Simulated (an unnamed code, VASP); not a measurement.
# Se in VASP and in the unnamed code

```
Se
1.0
     4.06696    0.00000    0.00000
    -2.03348    3.52209    0.00000
     0.00000    0.00000    5.12876
Se
3
Direct
  0.24736 0.00000 0.33333
  0.00000 0.24736 0.66667
  0.75264 0.75264 0.00000
```

Alike in both runs: functional PBE; dispersion D3(BJ); k mesh 12 × 12 × 8; occupations gaussian, width 0.02 eV; no spin polarisation.

The unnamed code relaxed the structure, and its values are those at the end. VASP's run is a single point on that final structure, the one shown.

|  | VASP | unnamed code |
| --- | --- | --- |
| version | VASP 6.6.1 | unnamed code |
| potentials or method | VASP PAW PBE potentials, release 64 (Se) | scalar-relativistic, plane waves, PAW |
| plane-wave cutoff (eV) | 520 | 420 |
| valence electrons in the cell | 18 | 48 |

|  | VASP | unnamed code | unnamed code less VASP |
| --- | --- | --- | --- |
| gap on the k mesh at the Fermi level (eV) | 0.51 | 0.52 | +0.009 |
| least direct gap on the mesh (eV) | 0.52 | 0.53 | +0.008 |
| pressure (GPa) | 0.1 | 0.0 | -0.11 |
| rms of the force components (eV/Å) | 0.012 | 0.000 | -0.0117 |

VASP's potentials hold 18 valence electrons a cell and the unnamed code's 48, so a difference there can come from the potentials and not from the codes.

How long it took:

|  | VASP | unnamed code |
| --- | --- | --- |
| wall time | not given | 30 s |
| run on | 1 core | 2 threads |
| processor | Intel Xeon Platinum 8259CL (Skylake/Cascade Lake) | Intel Xeon at 2.6 GHz (Ice Lake) |
| launch command | `mpirun -np 1 vasp_std > vasp.out` | `dft run input.yaml --threads 2 --pin off --max-ram 6144MiB --backend cpu --events-out ev --progress --plain --runs-dir out` |

Each run was timed once on a host shared with other jobs, which can slow it. The unnamed code's time covers its whole relaxation, of 2 steps. The unnamed code was a development build. These times show the scale of the cost.
